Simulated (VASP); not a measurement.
# LiMg15O16 (a cell with a defect) in VASP: relaxation of the atoms with LDA

Aim: the relaxation of the atoms of LiMg15O16 (a cell with a defect) with LDA.

All numbers are computed with VASP 6.6.1; they aren't measurements. Logs are shortened: lines on timing, memory, paths and dates and some standing lists are left out, and cuts for length are marked.

### Step 1. The cell of the first run

The cell holds a defect, 32 atoms: a = 7.204 Å, b = 7.204 Å, c = 7.204 Å, α = 109.47°, β = 109.47°, γ = 109.47°.

### Step 2. Relaxation of the atoms, LDA

The input, INCAR:

```
SYSTEM = LiMg15O16
ALGO     = Normal         ! electronic algorithm
EDIFF    = 1E-6           ! SCF threshold, eV
EDIFFG   = -0.025         ! ionic threshold
ENCUT    = 520            ! plane-wave cutoff, eV
IBRION   = 2              ! ionic algorithm
ISIF     = 2              ! what is computed and relaxed
ISMEAR   = 0              ! smearing method
KPAR     = 2            
LASPH    = .True.         ! aspherical terms in the spheres
LCHARG   = .False.        ! write CHGCAR
LREAL    = Auto         
LWAVE    = .False.        ! write WAVECAR
NELECT   = 130.0        
NELM     = 80             ! most SCF steps
NSW      = 65             ! ionic steps
PREC     = Accurate       ! precision mode
SIGMA    = 0.01           ! smearing width, eV
```

The input, KPOINTS:

```
Automatic mesh
0
Gamma
  2 2 2
  0.5 0.5 0.5
```

The input, POSCAR:

```
LiMg15O16
1.0
    4.1591586629     -4.1591586629      4.1591586629
   -4.1591586629     -4.1591586629     -4.1591586629
    4.1591586629      4.1591586629     -4.1591586629
Li Mg O
1 15 16
Direct
    0.7453127083      0.2462494361     -0.0028710136
   -0.0023771668      0.2500875039      0.7531957163
   -0.0023441295      0.0027416316      0.0005356350
    0.2503083624      0.2500802232      0.5005301085
    0.2555988299      0.0027641892      0.7531602314
    0.2502878758      0.7500934847      0.0004928735
    0.5029897751      0.2501134612      0.2478358293
    0.5029397100      0.0027206501      0.5058227413
    0.5029368334      0.7554010508      0.7531697520
    0.5029807698      0.4974056674      0.0005401520
    0.7503160158      0.0027818130      0.2478724235
    0.7502695482      0.7500804331      0.5005407315
    0.7502668245      0.4973884770      0.7532136306
   -0.0024386013      0.7446629162      0.2478274697
   -0.0024025881      0.4974118567      0.4951525225
    0.2449008336      0.4974053415      0.2478246827
    0.5003955508      0.2497893851      0.7451008361
    0.7502829864      0.2500750863      0.5005095922
    0.7478314514     -0.0050253188      0.7473547291
    0.0076816621      0.2510307986      0.2559085905
    0.0002726469      0.0000951887      0.5005078384
    0.0002876354      0.7500777627      0.7505256636
    0.2502663128      0.2500744909      0.0004968726
    0.2502920372      0.0000683146      0.2505348584
    0.2502349231      0.7500546367      0.5004887224
    0.2502956764      0.5000916411      0.7505271316
    0.5029224851     -0.0045134280      0.0057073887
    0.5002914847      0.7501247276      0.2505464078
    0.5002897902      0.5001110798      0.5005625159
    0.7502712897      0.7500565114      0.0005248607
    0.7449606903      0.5066756324      0.2550697978
    0.0054363326      0.5069725949      0.0022630507
```

Potentials or basis: VASP PAW LDA potentials, release 64 (Li_sv, Mg, O).

Started as:

```
$ cat potpaw_LDA.64/Li_sv/POTCAR potpaw_LDA.64/Mg/POTCAR potpaw_LDA.64/O/POTCAR > POTCAR
$ mpirun -np 2 vasp_std > vasp.out
```

OUTCAR:

```text
SYSTEM = LiMg15O16
   EDIFF = 1E-6
   EDIFFG = -0.025
   ENCUT = 520
   IBRION = 2
   ISIF = 2
   ISMEAR = 0
   LASPH = .True.
   LREAL = Auto
   NELECT = 130.0
   NELM = 80
   NSW = 65
   PREC = Accurate

 ion  position               nearest neighbor table
   1  0.745  0.246  0.997-  17 2.08  27 2.09  19 2.09  32 2.15  20 2.15  31 2.16   5 2.88   9 2.89
                             8 2.89   7 2.90  10 2.90  11 2.91  13 2.91   3 2.92   2 2.92  15 2.93
   2  0.998  0.250  0.753-  32 2.07  19 2.08  23 2.08  18 2.08  21 2.10  26 2.10  16 2.91  13 2.91
                             8 2.91   3 2.91   1 2.92   6 2.94  12 2.94   4 2.97   5 2.97  11 2.97
   3  0.998  0.003  0.001-  20 2.05  19 2.06  23 2.08  30 2.08  22 2.10  24 2.10  16 2.91  11 2.91
                             2 2.91   9 2.91   1 2.92   4 2.94  12 2.94   6 2.97   5 2.97   7 2.97
   4  0.250  0.250  0.501-  20 2.03  17 2.06  29 2.08  24 2.08  21 2.08  26 2.08   5 2.94  13 2.94
                             8 2.94  11 2.94   3 2.94  10 2.94  16 2.94  15 2.94   9 2.97   2 2.97
   5  0.256  0.003  0.753-  17 2.08  23 2.08  25 2.08  21 2.10  22 2.10  27 2.11   1 2.88  10 2.91
                             7 2.91   8 2.91   9 2.91   4 2.94   6 2.94  12 2.97   2 2.97   3 2.97
   6  0.250  0.750  0.000-  32 2.04  27 2.05  22 2.08  26 2.08  24 2.08  28 2.08   9 2.94   5 2.94
                             2 2.94   7 2.94  16 2.94  13 2.94  11 2.94  14 2.94   3 2.97   8 2.97
   7  0.503  0.250  0.248-  31 2.05  27 2.07  18 2.08  23 2.08  29 2.10  24 2.10   1 2.90  10 2.91
                            15 2.91  11 2.91   5 2.91  12 2.94   6 2.94   4 2.97   3 2.97   8 2.97
   8  0.503  0.003  0.506-  17 2.03  19 2.06  18 2.08  25 2.08  28 2.10  24 2.10   1 2.89   9 2.91
                            13 2.91   5 2.91   2 2.91  12 2.94   4 2.94   6 2.97  16 2.97  11 2.97
   9  0.503  0.755  0.753-  19 2.04  27 2.05  30 2.08  25 2.08  29 2.10  26 2.10   1 2.89   8 2.91
[... 17 lines left out ...]
  19  0.748  0.995  0.747-   9 2.04  12 2.06   8 2.06   3 2.06   2 2.08   1 2.09
  20  0.008  0.251  0.256-   4 2.03  16 2.05   3 2.05  15 2.06  11 2.07   1 2.15
  21  0.000  0.000  0.501-   4 2.08  12 2.08  11 2.10   5 2.10   2 2.10  14 2.10
  22  0.000  0.750  0.751-   6 2.08  12 2.08   3 2.10  15 2.10   5 2.10  13 2.10
[... 8 lines left out ...]
  31  0.745  0.507  0.255-  12 2.01  10 2.03   7 2.05  14 2.07  15 2.09   1 2.16
  32  0.005  0.507  0.002-   6 2.04  14 2.04  16 2.06  13 2.06   2 2.07   1 2.15

  LATTYP: Found a body centered cubic cell.
 ALAT       =     8.3183173258

  Lattice vectors:

 A1 = (   4.1591586629,  -4.1591586629,   4.1591586629)
 A2 = (  -4.1591586629,  -4.1591586629,  -4.1591586629)
 A3 = (   4.1591586629,   4.1591586629,  -4.1591586629)

Analysis of symmetry for initial positions (statically):
=====================================================================
 Subroutine PRICEL returns:
 Original cell was already a primitive cell.

 Routine SETGRP: Setting up the symmetry group for a
 body centered cubic supercell.

 Subroutine GETGRP returns: Found  1 space group operations
 (whereof  1 operations were pure point group operations)
 out of a pool of 48 trial point group operations.

The static configuration has the point symmetry C_1 .

Analysis of symmetry for dynamics (positions and initial velocities):
=====================================================================
 Subroutine PRICEL returns:
 Original cell was already a primitive cell.

 Routine SETGRP: Setting up the symmetry group for a
 body centered cubic supercell.

 Subroutine GETGRP returns: Found  1 space group operations
 (whereof  1 operations were pure point group operations)
 out of a pool of 48 trial point group operations.

The dynamic configuration has the point symmetry C_1 .

 Subroutine INISYM returns: Found  1 space group operations
 (whereof  1 operations are pure point group operations),
 and found     1 'primitive' translations

----------------------------------------------------------------------------------------

                                     Primitive cell

  volume of cell :     287.7905

  direct lattice vectors                    reciprocal lattice vectors
     4.159158663 -4.159158663  4.159158663     0.120216621 -0.120216621  0.000000000
    -4.159158663 -4.159158663 -4.159158663     0.000000000 -0.120216621 -0.120216621
     4.159158663  4.159158663 -4.159158663     0.120216621  0.000000000 -0.120216621

  length of vectors
     7.203874121  7.203874121  7.203874121     0.170011976  0.170011976  0.170011976

  position of ions in fractional coordinates (direct lattice)
     0.745312708  0.246249436  0.997128986
[... 94 lines left out ...]
            Coordinates               Weight
  0.250000  0.250000  0.250000      2.000000
 -0.250000  0.250000  0.250000      2.000000
  0.250000 -0.250000  0.250000      2.000000
  0.250000  0.250000 -0.250000      2.000000
   k-points           NKPTS =      4   k-points in BZ     NKDIM =      4   number of bands    NBANDS=     82
   number of dos      NEDOS =    301   number of ions     NIONS =     32
   total plane-waves  NPLWV = 157464
   dimension x,y,z NGX =    54 NGY =   54 NGZ =   54
   dimension x,y,z NGXF=   108 NGYF=  108 NGZF=  108
   ions per type =               1  15  16
   NGX,Y,Z   is equivalent  to a cutoff of  12.46, 12.46, 12.46 a.u.
   NGXF,Y,Z  is equivalent  to a cutoff of  24.92, 24.92, 24.92 a.u.
 SYSTEM =  LiMg15O16
   PREC   = accura    normal or accurate (medium, high low for compatibility)
   ISTART =      0    job   : 0-new  1-cont  2-samecut
   ICHARG =      2    charge: 1-file 2-atom 10-const
   ISPIN  =      1    spin polarized calculation?
   LNONCOLLINEAR =      F non collinear calculations
   LSORBIT =      F    spin-orbit coupling
   LASPH  =      T    aspherical Exc in radial PAW
   ENCUT  =  520.0 eV  38.22 Ry    6.18 a.u.  13.39 13.39 13.39*2*pi/ulx,y,z
   NELM   =     80;   NELMIN=  2; NELMDL= -5     # of ELM steps
   EDIFF  = 0.1E-05   stopping-criterion for ELM
   LREAL  =      T    real-space projection
   EDIFFG = -.3E-01   stopping-criterion for IOM
   NSW    =     65    number of steps for IOM
   IBRION =      2    ionic relax: 0-MD 1-quasi-New 2-CG
   NFREE  =      1    steps in history (QN), initial steepest desc. (CG)
   ISIF   =      2    stress and relaxation
   ISYM   =      2    0-nonsym 1-usesym 2-fastsym
   POTIM  = 0.5000    time-step for ionic-motion
   TEBEG  =    0.0;   TEEND  =   0.0 temperature during run
   PSTRESS=    0.0 pullay stress
   NELECT =     130.0000    total number of electrons
   NUPDOWN=      -1.0000    fix difference up-down
   EMIN   =  10.00;   EMAX   =-10.00  energy-range for DOS
   EFERMI =   0.00;   METHOD = LEGACY
   ISMEAR =     0;   SIGMA  =   0.01  broadening in eV -4-tet -1-fermi 0-gaus
   EFERMI_NEDOS =   21; number of points for ismear=-14 and -15
   IALGO  =     38    algorithm
   IMIX   =      4    mixing-type and parameters
     AMIX     =   0.40;   BMIX     =  1.00
     AMIX_MAG =   1.60;   BMIX_MAG =  1.00
  volume/ion in A,a.u.               =       8.99        60.69
  Fermi-wavevector in a.u.,A,eV,Ry     =   1.256118  2.373719 21.467716  1.577833
  Thomas-Fermi vector in A             =   2.389842
   LORBIT       =      0    0 simple, 1 ext, 2 COOP (PROOUT), +10 PAW based schemes
   GGA     = CA    functional components
   LHFCALC =     F    Hartree Fock is set to
   AEXX    =    0.0000 exact exchange contribution
   IVDW    =     0    specifies the selected vdW correction
   LEPSILON=     F    determine dielectric tensor
   LRPA    =     F    only Hartree local field effects (RPA)
 conjugate gradient relaxation of ions
 non-spin polarized calculation
 Gauss-broadening in eV      SIGMA  =   0.01
  energy-cutoff  :      520.00
  volume of cell :      287.79
 maximum number of plane-waves:      7747
 NGX is ok and might be reduce to    54

--------------------------------------- Ionic step        1  -------------------------------------------

 number of electron     130.0000060 magnetization

 Free energy of the ion-electron system (eV)
  ---------------------------------------------------
  ext. energy  EPLUGINS =         0.00000000
  ---------------------------------------------------
  free energy    TOTEN  =      -208.64542816 eV

  energy without entropy =     -208.64542816  energy(sigma->0) =     -208.64542816

------------------------ aborting loop because EDIFF is reached ----------------------------------------

  FORCE on cell =-STRESS in cart. coord.  units (eV):
  Direction    XX          YY          ZZ          XY          YZ          ZX
  --------------------------------------------------------------------------------------
  -------------------------------------------------------------------------------------
  Total        3.7532865      3.6326843      3.8075286      0.0787844      0.0388822      0.0002598
  in kB       20.8951668     20.2237543     21.1971418      0.4386056      0.2164636      0.0014462
  external PRESSURE =      20.7720210 kB  Pullay stress =       0.0000000 kB
[... 179 lines left out ...]
  FREE ENERGIE OF THE ION-ELECTRON SYSTEM (eV)
  ---------------------------------------------------
  free  energy   TOTEN  =      -208.6870948102 eV

  energy  without entropy=     -208.6870948102  energy(sigma->0) =     -208.68709481

[... ionic steps 4 to 7 ...]

--------------------------------------- Ionic step        8  -------------------------------------------

 number of electron     130.0000052 magnetization

------------------------ aborting loop because EDIFF is reached ----------------------------------------
[... 127 lines left out ...]
--------------------------------------- Ionic step       10  -------------------------------------------

 number of electron     130.0000053 magnetization

 Free energy of the ion-electron system (eV)
  ---------------------------------------------------
  ext. energy  EPLUGINS =         0.00000000
  ---------------------------------------------------
  free energy    TOTEN  =      -208.69385519 eV

  energy without entropy =     -208.69385519  energy(sigma->0) =     -208.69385519

 E-fermi :   2.9830     XC(G=0): -11.7299

 val. band max:        2.8716080861   @ k =   0.2500   0.2500   0.2500
 cond. band min:       9.3471154121   @ k =   0.2500   0.2500  -0.2500
 fundamental gap:      6.4755073260
 Fermi energy:         2.9830219031

 k-point     1 :       0.2500    0.2500    0.2500
  band No.  band energies     occupation
      1     -38.4135      2.00000
      2     -13.5455      2.00000
      3     -13.5442      2.00000
      4     -13.5436      2.00000
      5     -13.3655      2.00000
      6     -12.7175      2.00000
[... 309 lines left out ...]
     76      13.0135      0.00000
     77      13.0335      0.00000
 [bands above 77 left out]

------------------------ aborting loop because EDIFF is reached ----------------------------------------

  FORCE on cell =-STRESS in cart. coord.  units (eV):
  Direction    XX          YY          ZZ          XY          YZ          ZX
  --------------------------------------------------------------------------------------
  -------------------------------------------------------------------------------------
  Total        3.7105889      3.7091820      3.6990480     -0.0000768     -0.0012376     -0.0033425
  in kB       20.6574625     20.6496299     20.5932124     -0.0004274     -0.0068898     -0.0186085
  external PRESSURE =      20.6334350 kB  Pullay stress =       0.0000000 kB
[... 47 lines left out ...]
  FREE ENERGIE OF THE ION-ELECTRON SYSTEM (eV)
  ---------------------------------------------------
  free  energy   TOTEN  =      -208.6938551872 eV

  energy  without entropy=     -208.6938551872  energy(sigma->0) =     -208.69385519

 reached required accuracy - stopping structural energy minimisation
```

Wall time 11 min (2 MPI ranks of Intel Xeon Platinum 8488C (Sapphire Rapids), shared host); peak memory 0.34 GiB.

What came out:

```yaml
Free_energy: -208.6939 eV
Energy_gained_by_relaxing: 1.5 meV/atom
Ionic_steps: 10
Largest_force_after_relaxing: 0.024 eV/Å
```

Forces in eV/Å, atoms in the order of the input:
```
Li   0.015 -0.014 -0.013
Mg  -0.005 -0.002  0.006
Mg   0.002  0.006  0.003
Mg  -0.002  0.006  0.000
Mg   0.001  0.000  0.002
Mg  -0.005  0.002  0.006
Mg   0.002  0.005  0.000
Mg  -0.002 -0.001  0.003
Mg   0.001  0.008  0.002
Mg  -0.012 -0.005  0.003
Mg   0.016  0.001  0.004
Mg   0.003 -0.005  0.000
Mg  -0.007 -0.007  0.000
Mg  -0.004 -0.002 -0.012
Mg   0.000  0.002 -0.005
Mg   0.003 -0.004  0.001
O    0.008  0.003  0.006
O   -0.002  0.003 -0.005
O   -0.001  0.000 -0.007
O   -0.008 -0.008  0.003
O   -0.001  0.000  0.002
O    0.002 -0.001  0.002
O   -0.001  0.000  0.003
O    0.001 -0.005  0.000
O    0.001 -0.003 -0.005
O    0.005  0.001 -0.005
O   -0.002 -0.003  0.000
O   -0.004  0.011 -0.003
O   -0.006  0.000  0.004
O   -0.004  0.000  0.001
O   -0.001  0.005 -0.001
O    0.005  0.007  0.004
```

Step by step:
| step | energy change (eV) | largest force (eV/Å) | pressure (GPa) |
| --- | --- | --- | --- |
| 1 | 0.0000 | 0.7340 | 2.08 |
| 2 | -0.0407 | 0.1635 | 2.06 |
| 3 | -0.0417 | 0.1203 | 2.06 |
| 4 | -0.0467 | 0.0589 | 2.07 |
| 5 | -0.0469 | 0.0557 | 2.07 |
| 6 | -0.0479 | 0.0443 | 2.06 |
| 7 | -0.0482 | 0.0364 | 2.06 |
| 8 | -0.0482 | 0.0358 | 2.06 |
| 9 | -0.0484 | 0.0292 | 2.06 |
| 10 | -0.0484 | 0.0240 | 2.06 |

Final structure:
```cif
data_structure
_symmetry_space_group_name_H-M 'P 1'
_symmetry_Int_Tables_number 1
_cell_length_a 7.2039
_cell_length_b 7.2039
_cell_length_c 7.2039
_cell_angle_alpha 109.471
_cell_angle_beta 109.471
_cell_angle_gamma 109.471
_cell_volume 287.79
loop_
_atom_site_label
_atom_site_type_symbol
_atom_site_fract_x
_atom_site_fract_y
_atom_site_fract_z
_atom_site_occupancy
Li1 Li 0.74898 0.24883 0.99942 1
Mg1 Mg 0.99783 0.25023 0.75343 1
Mg2 Mg 0.99782 0.00285 0.00079 1
Mg3 Mg 0.25048 0.25016 0.50079 1
Mg4 Mg 0.25544 0.00269 0.75324 1
Mg5 Mg 0.25050 0.75024 0.00077 1
Mg6 Mg 0.50311 0.25027 0.24813 1
Mg7 Mg 0.50297 0.00272 0.50587 1
Mg8 Mg 0.50305 0.75536 0.75329 1
Mg9 Mg 0.50314 0.49757 0.00092 1
Mg10 Mg 0.75034 0.00284 0.24800 1
Mg11 Mg 0.75036 0.75011 0.50072 1
Mg12 Mg 0.75046 0.49748 0.75345 1
Mg13 Mg 0.99773 0.74465 0.24794 1
Mg14 Mg 0.99776 0.49741 0.49534 1
Mg15 Mg 0.24494 0.49740 0.24801 1
O1 O 0.49499 0.25014 0.74535 1
O2 O 0.75040 0.25011 0.50063 1
O3 O 0.75033 0.99474 0.74528 1
O4 O 0.00580 0.25001 0.25618 1
O5 O 0.00050 0.00018 0.50090 1
O6 O 0.00037 0.75016 0.75068 1
O7 O 0.25040 0.25022 0.00080 1
O8 O 0.25040 0.00012 0.25069 1
O9 O 0.25032 0.75001 0.50054 1
O10 O 0.25041 0.50014 0.75063 1
O11 O 0.49494 0.99474 0.00062 1
O12 O 0.50053 0.75022 0.25069 1
O13 O 0.50054 0.50021 0.50092 1
O14 O 0.75043 0.75015 0.00075 1
O15 O 0.75040 0.50552 0.25607 1
O16 O 0.00590 0.50567 0.00064 1
```

Caveat: the cell carries a net charge on a neutralising background, which shifts energy and pressure; the cell is charged against a uniform background, so pressure and absolute levels hang on convention; the cutoff is under 1.25 times the usual one of these potentials, so pressure, stress and relaxed cells hold a basis-set (Pulay) error.
